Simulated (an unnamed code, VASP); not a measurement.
**Ni: VASP beside the unnamed code**

INCAR

```
  ALGO = Normal
  DIPOL = 0.5 0.5 0.444
  EDIFF = 1E-6
  ENCUT = 520
  GGA = PS
  GGA_COMPAT = False
  IDIPOL = 3
  ISIF = 2
  ISMEAR = 1
  ISPIN = 2
  IVDW = 12
  LASPH = True
  LCHARG = False
  LDIPOL = True
  LMAXMIX = 4
  LORBIT = 11
  LREAL = False
  LWAVE = False
  MAGMOM = 0.751 0.769 0.728 0.69 0.652 0.552
  NBANDS = 43
  NELM = 200
  NELMDL = -8
  PREC = Accurate
  SIGMA = 0.1
```

Contents of KPOINTS:

```
k-points
0
Gamma
  15 15 1
```

The input POSCAR:

```
Ni
1.0
    2.4585559940      0.0000000000      0.0000000000
   -1.2292779970      2.1291719474      0.0000000000
    0.0000000000      0.0000000000     26.8011128471
Ni
6
Direct
    0.0000000000      0.0000000000      0.2611831844
    0.6666666667      0.3333333333      0.3340903653
    0.3333333333      0.6666666667      0.4073386864
    0.0000000000      1.0000000000      0.4807174198
    0.6666666667      0.3333333333      0.5537563923
    0.3333333333      0.6666666667      0.6272749992
```

Input for the unnamed code:

```yaml
crystal:
  lattice:
    - [2.458555994, 0.0, 0.0]
    - [-1.229277997, 2.1291719474, 0.0]
    - [0.0, 0.0, 26.8011128471]
  atoms:
    - { symbol: Ni, position: [0.0, 0.0, 0.2611831844], spin: 0.751 }
    - { symbol: Ni, position: [0.6666666667, 0.3333333333, 0.3340903653], spin: 0.769 }
    - { symbol: Ni, position: [0.3333333333, 0.6666666667, 0.4073386864], spin: 0.728 }
    - { symbol: Ni, position: [0.0, 1.0, 0.4807174198], spin: 0.69 }
    - { symbol: Ni, position: [0.6666666667, 0.3333333333, 0.5537563923], spin: 0.652 }
    - { symbol: Ni, position: [0.3333333333, 0.6666666667, 0.6272749992], spin: 0.552 }
basis:
  ecutwfc: 420
kpoints:
  mp_grid: { grid: [15, 15, 1] }
hamiltonian:
  xc: pbesol
  dispersion: d3bj
scf:
  occupations: { method: methfessel_paxton, width: 0.1 }
  n_extra_bands: 8
  max_iter: 160
output:
  forces: true
  eigenvalues: true
  populations: true
magnetization:
  spin_polarized: true
efield:
  axis: 3
  dipole_correction: true
```

Alike in both runs: task single point; functional PBEsol; dispersion D3(BJ); k mesh 15 × 15 × 1; occupations methfessel-paxton of order 1, width 0.1 eV; collinear spin.

|  | VASP | unnamed code |
| --- | --- | --- |
| version | VASP 6.6.1 | unnamed code |
| potentials or method | VASP PAW PBE potentials, release 64 (Ni) | scalar-relativistic, plane waves, PAW |
| plane-wave cutoff (eV) | 520 | 420 |
| valence electrons in the cell | 60 | 108 |

The unnamed code gave:

* gap on the k mesh at the Fermi level (eV): none
* rms of the force components (eV/Å): 0.043
* net moment per atom (μB): 0.66
* size of the moment on the site where the two differ most (μB): 0.71

**Question.** What did VASP give for the same quantities?

**Answer.** gap on the k mesh at the Fermi level (eV): none; rms of the force components (eV/Å): 0.041; net moment per atom (μB): 0.65; size of the moment on the site where the two differ most (μB): 0.66.

VASP's potentials were made for PBE, not for PBEsol. Site moments also hang on the region over which each program counts them. Atom by atom the forces differ by 0.003 eV/Å (rms over components). A gap of «none» marks a metal or a gap that the smearing closes. VASP's potentials hold 60 valence electrons a cell and the unnamed code's 108, so a difference there can come from the potentials and not from the codes. The unnamed code's warnings: moment headroom below auto, stability check not made.

Run times:

|  | VASP | unnamed code |
| --- | --- | --- |
| wall time | not given | 75 s |
| run on | 1 core | 2 threads |
| processor | Intel Xeon 8259CL | Intel Xeon Platinum 8259CL (Skylake/Cascade Lake) |
| launch command | `mpirun -np 1 vasp_std > vasp.out` | `dft run input.yaml --threads 2 --pin off --max-ram 5120MiB --backend cpu --events-out ev --progress --plain --runs-dir out` |

Each time is that of a single run on a host shared with other jobs, which can slow it. A run may also have computed things that aren't shown. The unnamed code was a development build. These times show the scale of the cost.
